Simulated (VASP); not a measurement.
**Ni: vibrations by perturbation theory with PBE**

The system is Ni.

```
Ni
1.0
    -1.76000    0.00000    1.76000
     0.00000    1.76000    1.76000
    -1.76000    1.76000    0.00000
Ni
1
Cartesian
  0.0000 0.0000 0.0000
```

```yaml
Program: VASP 6.6.1
Task: vibrations by perturbation theory
Functional: PBE
Potentials_or_basis: VASP PAW PBE potentials, release 64 (Ni)
Cutoff: 600 eV
k_mesh: 12 × 12 × 12
Occupations: fermi-dirac, width 0.1 eV
Spin: collinear spin, ferromagnetic start
Starting_moments: "[0.7] μB"
Dipole_correction: no
Further_INCAR_settings: ALGO = Normal; EDIFF = 1e-08; NBANDS = 15; IBRION = 8; NSW = 1
```

The net moment is 0.63 μB per cell. The site moments are Ni +0.64 μB and the valence electrons inside the program's atomic spheres are Ni 9.31.

Run time: 100 s on 1 thread of AMD EPYC 7R13 Processor (Zen 3), with other jobs on the host, peak memory 0.2 GiB.
